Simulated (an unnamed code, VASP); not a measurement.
Lu3Si: VASP beside the unnamed code

```
Lu Si
1.0
     4.54142    0.00000    0.00000
     0.00000    4.54142    0.00000
     0.00000    0.00000    4.54142
Lu Si
3 1
Direct
  0.00000 0.50000 0.50000
  0.50000 0.00000 0.50000
  0.50000 0.50000 0.00000
  0.00000 0.00000 0.95596
```

Alike in both runs: task single point; functional PBEsol; k mesh 5 × 5 × 5; no spin polarisation.

|  | VASP | unnamed code |
| --- | --- | --- |
| version | VASP 6.6.1 | unnamed code |
| potentials or method | VASP PAW PBE potentials, release 64 (Lu, Si), cutoff 520 eV | plane waves, PAW |
| occupations | fermi-dirac, width 0.1 eV | fermi-dirac |
| valence electrons in the cell | 79 | 79 |

|  | VASP | unnamed code | unnamed code less VASP |
| --- | --- | --- | --- |
| rms of the force components (eV/Å) | 0.173 | 0.171 | -0.0025 |

VASP's potentials were made for PBE, not for PBEsol. Atom by atom the forces differ by 0.003 eV/Å (rms over components).

Spin-orbit coupling is off throughout.

Run times:

|  | VASP | unnamed code |
| --- | --- | --- |
| wall time | not given | 7.9 s |
| run on | 1 core | 1 thread |
| processor | AMD EPYC 7571 | Arm Neoverse V2 |
| launch command | `mpirun -np 1 vasp_std > vasp.out` | not recorded |

Each time is that of a single run on a shared host, so it is rough. A time includes anything else that the run computed. The unnamed code was a development build. These times show the scale of the cost.
